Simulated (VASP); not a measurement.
# EuS3 in VASP: notebook

Runs on EuS3. Level: PBE. Tasks: single point.

All numbers are computed with VASP 6.6.1; they aren't measurements. Logs are shortened: lines on timing, memory, paths and dates and some standing lists are left out, and cuts for length are marked.

## Step 1: The cell of the first run

It takes space group I4/mmm (No. 139, tetragonal). Conventional cell: a = 3.993 Å, b = 3.993 Å, c = 10.331 Å, α = 90.00°, β = 90.00°, γ = 90.00°. Within 3.7 Å of Eu (site symmetry 4/mmm) lie 12 S at 2.82 to 3.26 Å. Within 3.7 Å of S (site symmetry 4/mmm) lie 4 Eu at 2.82 Å and 8 S at 3.26 Å. S (site symmetry -4m2) has 8 S at 2.82 to 3.26 Å and 4 Eu at 3.26 Å within 3.7 Å.

## Step 2: Single point, PBE, collinear spin, ferromagnetic start

INCAR reads:

```
SYSTEM = EuS3
  PREC = Accurate
  ENCUT = 520
  EDIFF = 1E-6
  ISMEAR = -1
  SIGMA = 0.05
  LREAL = .False.
  LASPH = .True.
  NELM = 150
  ALGO = Normal
  ISIF = 2
  LWAVE = .False.
  LCHARG = .False.
  ISPIN = 2
  MAGMOM = 7 0 0 0
  LORBIT = 11
  LMAXMIX = 6
  GGA = PE
  NBANDS = 30
```

KPOINTS reads:

```
Automatic mesh
0
Gamma
  10 10 10
  0 0 0
```

POSCAR reads:

```
EuS3
1.0
   -1.9966374369      1.9966374369      5.1653952645
    1.9966374369     -1.9966374369      5.1653952645
    1.9966374369      1.9966374369     -5.1653952645
Eu S
1 3
Direct
    0.0000000000      0.0000000000      0.0000000000
    0.5000000000      0.5000000000      0.0000000000
    0.2500000000      0.7500000000      0.5000000000
    0.7500000000      0.2500000000      0.5000000000
```

Potentials or basis: VASP PAW PBE potentials, release 64 (Eu, S).

Launch:

```console
$ cat potpaw_PBE.64/Eu/POTCAR potpaw_PBE.64/S/POTCAR > POTCAR
$ mpirun -np 1 vasp_std > vasp.out
```

OUTCAR:

```text
SYSTEM = EuS3
   PREC = Accurate
   ENCUT = 520
   EDIFF = 1E-6
   ISMEAR = -1
   LREAL = .False.
   LASPH = .True.
   NELM = 150
   ISIF = 2
   ISPIN = 2
   LORBIT = 11
   GGA = PE

 ion  position               nearest neighbor table
   1  0.000  0.000  0.000-   2 2.82   2 2.82   2 2.82   2 2.82
   2  0.500  0.500  0.000-   1 2.82   1 2.82   1 2.82   1 2.82
   3  0.250  0.750  0.500-
   4  0.750  0.250  0.500-

  LATTYP: Found a body centered tetragonal cell.
 ALAT       =     3.9932748738
 C/A-ratio  =     2.5870471870

  Lattice vectors:

 A1 = (  -1.9966374369,   1.9966374369,   5.1653952645)
 A2 = (   1.9966374369,  -1.9966374369,   5.1653952645)
 A3 = (   1.9966374369,   1.9966374369,  -5.1653952645)

Analysis of symmetry for initial positions (statically):
=====================================================================
 Subroutine PRICEL returns:
 Original cell was already a primitive cell.

 Routine SETGRP: Setting up the symmetry group for a
 body centered tetragonal supercell.

 Subroutine GETGRP returns: Found 16 space group operations
 (whereof 16 operations were pure point group operations)
 out of a pool of 16 trial point group operations.

The static configuration has the point symmetry D_4h.

Analysis of symmetry for dynamics (positions and initial velocities):
=====================================================================
 Subroutine PRICEL returns:
 Original cell was already a primitive cell.

 Routine SETGRP: Setting up the symmetry group for a
 body centered tetragonal supercell.

 Subroutine GETGRP returns: Found 16 space group operations
 (whereof 16 operations were pure point group operations)
 out of a pool of 16 trial point group operations.

The dynamic configuration has the point symmetry D_4h.

Analysis of structural, dynamic, and magnetic symmetry:
=====================================================================
 Subroutine PRICEL returns:
 Original cell was already a primitive cell.

 Routine SETGRP: Setting up the symmetry group for a
 body centered tetragonal supercell.

 Subroutine GETGRP returns: Found 16 space group operations
 (whereof 16 operations were pure point group operations)
 out of a pool of 16 trial point group operations.

The overall configuration has the point symmetry D_4h.

 Subroutine INISYM returns: Found 16 space group operations
 (whereof 16 operations are pure point group operations),
 and found     1 'primitive' translations

----------------------------------------------------------------------------------------

                                     Primitive cell

  volume of cell :      82.3687

  direct lattice vectors                    reciprocal lattice vectors
    -1.996637437  1.996637437  5.165395264     0.000000000  0.250421028  0.096798013
     1.996637437 -1.996637437  5.165395264     0.250421028  0.000000000  0.096798013
     1.996637437  1.996637437 -5.165395264     0.250421028  0.250421028  0.000000000

  length of vectors
     5.886801368  5.886801368  5.886801368     0.268478205  0.268478205  0.354148814

  position of ions in fractional coordinates (direct lattice)
     0.000000000  0.000000000  0.000000000
     0.500000000  0.500000000  0.000000000
     0.250000000  0.750000000  0.500000000
     0.750000000  0.250000000  0.500000000

  ion indices of the primitive-cell ions
   primitive index   ion index
                 1           1
                 2           2
                 3           3
                 4           4

----------------------------------------------------------------------------------------

 KPOINTS: Automatic mesh

Automatic generation of k-mesh.
 Grid dimensions read from file:
 generate k-points for:   10   10   10

 Generating k-lattice:

  Cartesian coordinates                     Fractional coordinates (reciprocal lattice)
     0.000000000  0.025042103  0.009679801     0.100000000  0.000000000  0.000000000
     0.025042103  0.000000000  0.009679801     0.000000000  0.100000000  0.000000000
     0.025042103  0.025042103  0.000000000     0.000000000  0.000000000  0.100000000

  Length of vectors
     0.026847821  0.026847821  0.035414881

  Shift w.r.t. Gamma in fractional coordinates (k-lattice)
     0.000000000  0.000000000  0.000000000

 Subroutine IBZKPT returns following result:
 ===========================================

 Found    102 irreducible k-points:

 Following reciprocal coordinates:
            Coordinates               Weight
  0.000000  0.000000  0.000000      1.000000
  0.100000  0.000000  0.000000      8.000000
  0.200000  0.000000  0.000000      8.000000
  0.300000  0.000000 -0.000000      8.000000
  0.400000  0.000000 -0.000000      8.000000
  0.500000  0.000000 -0.000000      4.000000
[... 16 lines left out ...]
  0.300000  0.300000 -0.000000      8.000000
  0.400000  0.300000 -0.000000     16.000000
 [... further k-points ...]
   k-points           NKPTS =    102   k-points in BZ     NKDIM =    102   number of bands    NBANDS=     30
   number of dos      NEDOS =    301   number of ions     NIONS =      4
   total plane-waves  NPLWV = 110592
   dimension x,y,z NGX =    48 NGY =   48 NGZ =   48
   dimension x,y,z NGXF=    96 NGYF=   96 NGZF=   96
   ions per type =               1   3
   NGX,Y,Z   is equivalent  to a cutoff of  13.56, 13.56, 13.56 a.u.
   NGXF,Y,Z  is equivalent  to a cutoff of  27.11, 27.11, 27.11 a.u.
 SYSTEM =  EuS3
   PREC   = accura    normal or accurate (medium, high low for compatibility)
   ISTART =      0    job   : 0-new  1-cont  2-samecut
   ICHARG =      2    charge: 1-file 2-atom 10-const
   ISPIN  =      2    spin polarized calculation?
   LNONCOLLINEAR =      F non collinear calculations
   LSORBIT =      F    spin-orbit coupling
   LASPH  =      T    aspherical Exc in radial PAW
   ENCUT  =  520.0 eV  38.22 Ry    6.18 a.u.  10.95 10.95 10.95*2*pi/ulx,y,z
   NELM   =    150;   NELMIN=  2; NELMDL= -5     # of ELM steps
   EDIFF  = 0.1E-05   stopping-criterion for ELM
   LREAL  =      F    real-space projection
   EDIFFG = 0.1E-04   stopping-criterion for IOM
   NSW    =      0    number of steps for IOM
   IBRION =     -1    ionic relax: 0-MD 1-quasi-New 2-CG
   NFREE  =      0    steps in history (QN), initial steepest desc. (CG)
   ISIF   =      2    stress and relaxation
   ISYM   =      2    0-nonsym 1-usesym 2-fastsym
   POTIM  = 0.5000    time-step for ionic-motion
   TEBEG  =    0.0;   TEEND  =   0.0 temperature during run
   PSTRESS=    0.0 pullay stress
   NELECT =      35.0000    total number of electrons
   NUPDOWN=      -1.0000    fix difference up-down
   EMIN   =  10.00;   EMAX   =-10.00  energy-range for DOS
   EFERMI =   0.00;   METHOD = LEGACY
   ISMEAR =    -1;   SIGMA  =   0.05  broadening in eV -4-tet -1-fermi 0-gaus
   EFERMI_NEDOS =   21; number of points for ismear=-14 and -15
   IALGO  =     38    algorithm
   IMIX   =      4    mixing-type and parameters
     AMIX     =   0.40;   BMIX     =  1.00
     AMIX_MAG =   1.60;   BMIX_MAG =  1.00
  volume/ion in A,a.u.               =      20.59       138.96
  Fermi-wavevector in a.u.,A,eV,Ry     =   1.230770  2.325818 20.610030  1.514794
  Thomas-Fermi vector in A             =   2.365606
   LORBIT       =     11    0 simple, 1 ext, 2 COOP (PROOUT), +10 PAW based schemes
   GGA     = PE    functional components
   LHFCALC =     F    Hartree Fock is set to
   AEXX    =    0.0000 exact exchange contribution
   IVDW    =     0    specifies the selected vdW correction
   LEPSILON=     F    determine dielectric tensor
   LRPA    =     F    only Hartree local field effects (RPA)
 spin polarized calculation
  energy-cutoff  :      520.00
  volume of cell :       82.37
 maximum number of plane-waves:      2256
 NGX is ok and might be reduce to    48
   NGX = 21   NGY = 21   NGZ = 21

 number of electron      35.0000001 magnetization       6.1001295

 Free energy of the ion-electron system (eV)
  ---------------------------------------------------
  ext. energy  EPLUGINS =         0.00000000
  ---------------------------------------------------
  free energy    TOTEN  =       -26.51729521 eV

  energy without entropy =      -26.48560884  energy(sigma->0) =      -26.50145203

 E-fermi :   4.6421     XC(G=0): -10.4395

 val. band max:        4.6408778060   @ k =  -0.3000  -0.3000   0.1000
 cond. band min:       4.6511741941   @ k =   0.1000   0.0000   0.0000
 fundamental gap:      0.0102963881
 Fermi energy:         4.6421043264

 spin component 1

 k-point     1 :       0.0000    0.0000    0.0000
  band No.  band energies     occupation
      1     -36.3855      1.00000
      2     -15.0443      1.00000
      3     -14.9551      1.00000
      4     -14.9551      1.00000
      5      -9.4875      1.00000
      6      -6.9234      1.00000
[... 21 lines left out ...]
     28       9.6091      0.00000
     29       9.6091      0.00000

 k-point     2 :       0.1000    0.0000    0.0000
  band No.  band energies     occupation
      1     -36.3846      1.00000
      2     -15.0431      1.00000
      3     -14.9871      1.00000
      4     -14.9517      1.00000
      5      -9.4005      1.00000
      6      -6.8849      1.00000
[... 21 lines left out ...]
     28       9.5758      0.00000
     29       9.5794      0.00000

 k-point     3 :       0.2000    0.0000    0.0000
  band No.  band energies     occupation
      1     -36.3824      1.00000
      2     -15.0693      1.00000
      3     -15.0392      1.00000
      4     -14.9429      1.00000
      5      -9.1516      1.00000
      6      -6.7844      1.00000
[... 638 lines left out ...]
      5      -8.1817      1.00000
      6      -6.8944      1.00000
[... 21 lines left out ...]
     28       9.9914      0.00000
     29      12.2873      0.00000

 k-point    24 :       0.4000    0.3000   -0.0000
  band No.  band energies     occupation
      1     -36.3718      1.00000
      2     -15.1733      1.00000
      3     -15.0842      1.00000
      4     -15.0142      1.00000
      5      -7.8449      1.00000
      6      -7.1792      1.00000
[... 21 lines left out ...]
     28      10.3925      0.00000
     29      11.8224      0.00000

 [... further k-points ...]

 spin component 2

 k-point     1 :       0.0000    0.0000    0.0000
  band No.  band energies     occupation
      1     -33.4464      1.00000
      2     -12.9667      1.00000
      3     -12.8547      1.00000
      4     -12.8547      1.00000
      5      -9.5799      1.00000
      6      -7.1242      1.00000
[... 21 lines left out ...]
     28      10.3966      0.00000
     29      10.4596      0.00000

 k-point     2 :       0.1000    0.0000    0.0000
  band No.  band energies     occupation
      1     -33.4452      1.00000
      2     -12.9663      1.00000
      3     -12.9079      1.00000
      4     -12.8497      1.00000
      5      -9.4822      1.00000
      6      -7.0751      1.00000
[... 21 lines left out ...]
     28      10.2638      0.00000
     29      10.4205      0.00000

 k-point     3 :       0.2000    0.0000    0.0000
  band No.  band energies     occupation
      1     -33.4421      1.00000
      2     -13.0411      1.00000
      3     -12.9626      1.00000
      4     -12.8367      1.00000
      5      -9.2120      1.00000
      6      -6.9468      1.00000
[... 638 lines left out ...]
      5      -8.2363      1.00000
      6      -7.0498      1.00000
[... 21 lines left out ...]
     28      10.8319      0.00000
     29      12.5035      0.00000

 k-point    24 :       0.4000    0.3000   -0.0000
  band No.  band energies     occupation
      1     -33.4276      1.00000
      2     -13.1738      1.00000
      3     -13.0321      1.00000
      4     -12.9296      1.00000
      5      -7.9168      1.00000
      6      -7.2760      1.00000
[... 21 lines left out ...]
     28      11.2752      0.00000
     29      11.9992      0.00000

 [... further k-points ...]

 [bands above 29 left out]

------------------------ aborting loop because EDIFF is reached ----------------------------------------

  FORCE on cell =-STRESS in cart. coord.  units (eV):
  Direction    XX          YY          ZZ          XY          YZ          ZX
  --------------------------------------------------------------------------------------
  -------------------------------------------------------------------------------------
  Total       -2.0222272     -2.0222272     -0.7120799      0.0000000     -0.0000000      0.0000000
  in kB      -39.3349452    -39.3349452    -13.8508799      0.0000000     -0.0000000      0.0000000
  external PRESSURE =     -30.8402567 kB  Pullay stress =       0.0000000 kB

 VOLUME and BASIS-vectors are now :
 -----------------------------------------------------------------------------
  energy-cutoff  :      520.00
  volume of cell :       82.37
      direct lattice vectors                 reciprocal lattice vectors
    -1.996637437  1.996637437  5.165395264     0.000000000  0.250421028  0.096798013
     1.996637437 -1.996637437  5.165395264     0.250421028  0.000000000  0.096798013
     1.996637437  1.996637437 -5.165395264     0.250421028  0.250421028  0.000000000

 POSITION                                       TOTAL-FORCE (eV/Angst)
 -----------------------------------------------------------------------------------
      0.00000      0.00000      0.00000        -0.000000     -0.000000     -0.000000
      0.00000      0.00000      5.16540        -0.000000     -0.000000     -0.000000
      1.99664      0.00000      2.58270        -0.000000     -0.000000     -0.000000
      0.00000      1.99664      2.58270         0.000000      0.000000      0.000000
 -----------------------------------------------------------------------------------
    total drift:                                0.000000     -0.000000      0.000000

  FREE ENERGIE OF THE ION-ELECTRON SYSTEM (eV)
  ---------------------------------------------------
  free  energy   TOTEN  =       -26.5172952098 eV

  energy  without entropy=      -26.4856088423  energy(sigma->0) =      -26.50145203

 total charge

# of ion       s       p       d       f       tot
--------------------------------------------------
    1        2.028   5.738   0.392   6.454  14.612
    2        1.356   2.358   0.000   0.000   3.714
    3        1.410   2.118   0.000   0.000   3.527
    4        1.410   2.118   0.000   0.000   3.527
--------------------------------------------------
tot          6.203  12.331   0.392   6.454  25.380

 magnetization (x)

# of ion       s       p       d       f       tot
--------------------------------------------------
    1       -0.014  -0.112   0.064   6.371   6.309
    2       -0.009  -0.178   0.000   0.000  -0.187
    3       -0.001  -0.075   0.000   0.000  -0.076
    4       -0.001  -0.075   0.000   0.000  -0.076
--------------------------------------------------
tot         -0.024  -0.440   0.064   6.371   5.971
```

Run time: 45 min. Hardware: 1 thread of Intel Xeon 8259CL, shared host; peak memory 0.7 GiB.

Results:

- Free energy: -26.5173 eV
- Pressure: -3.1 GPa
- Net moment: 6.10 μB per cell
- Site moments: Eu +6.31; S -0.19, -0.08 (each value once) μB
- Valence electrons inside the program's atomic spheres: Eu 14.61; S 3.71, 3.53 (each value once)

Caveat: the cell stands under tension; spin-orbit coupling is left out, which moves the levels of the heavy elements; a cell with one magnetic atom can't hold antiferromagnetic order, which such compounds often take; semilocal functionals describe open f shells poorly, which spoils levels, moments and volumes. The state reached can hang on the start; a lower one may exist.

## Step 3: Single point, PBE, collinear spin, ferromagnetic start (atoms moved at random)

INCAR reads:

```
SYSTEM = EuS3
PREC = Accurate ; ENCUT = 520
EDIFF = 1E-6 ; ISMEAR = -1
SIGMA = 0.05 ; LREAL = .False.
LASPH = .True. ; NELM = 150
ALGO = Normal ; ISIF = 2
LWAVE = .False. ; LCHARG = .True.
ISPIN = 2 ; MAGMOM = 7 0 0 0
LORBIT = 11 ; LMAXMIX = 6
GGA = PE ; LVHAR = .True.
NBANDS = 30 ; KPAR = 4
```

KPOINTS reads:

```
regular mesh
0
Gamma
  10 10 10
  0 0 0
```

POSCAR reads:

```
EuS3
1.0
   -1.9582310000      1.9582310000      5.0660360000
    1.9582310000     -1.9582310000      5.0660360000
    1.9582310000      1.9582310000     -5.0660360000
Eu S
1 3
Direct
   -0.0035280000     -0.0033370000     -0.0030250000
    0.5120800000      0.5031000000      0.0112490000
    0.2372040000      0.7446910000      0.4822170000
    0.7310190000      0.2439790000      0.4845080000
```

Potentials or basis: VASP PAW PBE potentials, release 64 (Eu, S).

Launch:

```console
$ cat potpaw_PBE.64/Eu/POTCAR potpaw_PBE.64/S/POTCAR > POTCAR
$ mpirun -np 4 vasp_std > vasp.out
```

Wall time 15 min (4 MPI ranks of Intel Xeon 6975P-C (Granite Rapids), shared host); peak memory 1.8 GiB.

The run converged. Its results:

| Property | Result |
| --- | --- |
| Free energy | -26.5374 eV |
| Pressure | 0.7 GPa |
| Largest force | 0.387 eV/Å |
| Net moment | 6.10 μB per cell |
| Site moments | Eu +6.29; S -0.18, -0.07 (each value once) μB |
| Valence electrons inside the program's atomic spheres | Eu 14.65; S 3.74, 3.54 (each value once) |

Forces in eV/Å, atoms in the order of the input:
```
Eu   0.059  0.261 -0.015
S   -0.071 -0.340 -0.171
S    0.036  0.035 -0.009
S   -0.024  0.043  0.196
```

Stress tensor (GPa, compression positive):
```
 0.60  0.03 -0.02
 0.03  0.38 -0.02
-0.02 -0.02  1.27
```

Levels at points of the mesh, in eV from the Fermi level:
Spin up:
```
           k point  band 17  band 18  band 19  band 20  band 21  band 22  band 23  band 24
(0.00, 0.00, 0.00)    -0.46    -0.46     0.15     0.17     0.65     1.66     1.71     3.12
(0.50, 0.00, 0.00)    -0.54    -0.50    -0.45    -0.40    -0.36    -0.23     0.65     4.72
(0.00, 0.50, 0.00)    -0.54    -0.50    -0.45    -0.41    -0.35    -0.24     0.59     4.74
(0.00, 0.50, 0.50)    -0.54    -0.50    -0.45    -0.40    -0.35    -0.23     0.65     4.73
(0.50, 0.00, 0.50)    -0.54    -0.50    -0.45    -0.41    -0.34    -0.25     0.57     4.75
(0.50, 0.50, 0.00)    -0.49    -0.43    -0.24    -0.18     0.70     2.56     2.66     3.12
(0.00, 0.00, 0.50)    -0.49    -0.43    -0.24    -0.17     0.70     2.56     2.66     3.12
(0.50, 0.50, 0.50)    -0.39    -0.29     0.10     0.32     0.35     0.91     1.29     1.42
```
Spin down:
```
           k point  band 10  band 11  band 12  band 13  band 14  band 15  band 16  band 17  band 18  band 19
(0.00, 0.00, 0.00)    -4.18    -2.06    -1.71    -1.56     0.26     1.55     1.62     3.49     4.04     4.14
(0.50, 0.00, 0.00)    -3.06    -2.39    -2.27    -2.13    -1.76    -1.68     0.43     3.87     4.04     4.07
(0.00, 0.50, 0.00)    -3.09    -2.37    -2.17    -2.11    -1.80    -1.71     0.38     3.87     4.03     4.07
(0.00, 0.50, 0.50)    -3.05    -2.43    -2.26    -2.08    -1.76    -1.72     0.43     3.87     4.04     4.07
(0.50, 0.00, 0.50)    -3.08    -2.42    -2.10    -2.04    -1.84    -1.76     0.36     3.87     4.03     4.07
(0.50, 0.50, 0.00)    -3.51    -3.13    -1.91    -1.38    -0.21     2.50     2.53     3.71     4.09     4.14
(0.00, 0.00, 0.50)    -3.51    -3.14    -1.91    -1.36    -0.20     2.51     2.53     3.71     4.09     4.14
(0.50, 0.50, 0.50)    -3.68    -1.67    -1.29    -1.27    -0.97     1.31     1.40     1.41     3.64     3.69
```

Caveat: the cell differs from its parent crystal (atoms moved at random); spin-orbit coupling is left out, which moves the levels of the heavy elements; a cell with one magnetic atom can't hold antiferromagnetic order, which such compounds often take; semilocal functionals describe open f shells poorly, which spoils levels, moments and volumes. The state reached can hang on the start; a lower one may exist.
